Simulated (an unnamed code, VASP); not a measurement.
**Si3Bi in VASP and in the unnamed code**

```
Si Bi
1.0
     2.29389   -2.29494    0.00000
     2.29389    2.29494    0.00000
     0.00000    0.00000    7.44058
Si Bi
3 1
Direct
  0.50000 0.50000 0.67166
  0.00000 0.00000 0.50000
  0.50000 0.50000 0.32834
  0.00000 0.00000 0.00000
```

Change from the starting cell: species swapped into the ReW3 type (Cmmm, No. 65).

Alike in both runs: functional PBE; k mesh 14 × 14 × 6; occupations gaussian, width 0.1 eV; no spin polarisation.

The unnamed code relaxed the structure, and its values are those at the end. VASP's run is a single point on that final structure, the one shown.

|  | VASP | unnamed code |
| --- | --- | --- |
| version | VASP 6.6.1 | unnamed code |
| potentials or method | VASP PAW PBE potentials, release 64 (Si, Bi_d) | scalar-relativistic, plane waves, PAW |
| plane-wave cutoff (eV) | 520 | 420 |
| valence electrons in the cell | 27 | 27 |

|  | VASP | unnamed code | unnamed code less VASP |
| --- | --- | --- | --- |
| gap on the k mesh at the Fermi level (eV) | none | none | - |
| pressure (GPa) | -0.1 | 0.0 | +0.05 |
| rms of the force components (eV/Å) | 0.005 | 0.001 | -0.0032 |

A gap of «none» marks a metal or a gap that the smearing closes.

Neither program's run includes spin-orbit coupling.

Cost of the runs:

- unnamed code: 103 s of wall time on 1 thread of an Intel Xeon 6975P-C (Granite Rapids), started by `dft run input.yaml --threads 1 --pin off --max-ram 2560MiB --backend cpu --events-out ev --progress --plain --runs-dir out`.

Each time is that of a single run on a shared host, so it is rough. The unnamed code's time covers its whole relaxation, of 12 steps. The unnamed code was a development build.
